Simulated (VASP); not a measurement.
Pd: single point with PBE

Crystal: Pd.

```
Pd
1.0
    -1.59077    1.59077    1.59077
     1.59077   -1.59077    1.59077
     1.59077    1.59077   -1.59077
Pd
1
Direct
  0.00000 0.00000 0.00000
```

This isn't the form of Pd at room conditions, which is fcc.

- Program: VASP 6.6.1
- Task: single point
- Functional: PBE
- Potentials or basis: VASP PAW PBE potentials, release 64 (Pd)
- Cutoff: 500 eV
- k mesh: 23 × 23 × 23
- Occupations: fermi-dirac, width 0.1 eV
- Spin: no spin polarisation
- Dipole correction: no
- Further INCAR settings: ALGO = Normal; EDIFF = 1e-06; NBANDS = 11

The pressure is -6.0 GPa. The band gap on the k mesh is zero (bands 5 and 6 overlap by 1.43 eV).

Levels at points of the mesh, in eV from the Fermi level:
| k point | band 1 | band 2 | band 3 | band 4 | band 5 | band 6 | band 7 | band 8 | band 9 | band 10 |
| --- | --- | --- | --- | --- | --- | --- | --- | --- | --- | --- |
| (0.00, 0.00, 0.00) | -6.48 | -2.58 | -2.58 | -2.58 | -0.84 | -0.84 | 19.17 | 19.17 | 19.17 | 26.83 |

It took 34 s on 1 thread of Intel Xeon 8481C, on a shared host, peak memory 0.18 GiB.

Caveat: the cell stands under tension.
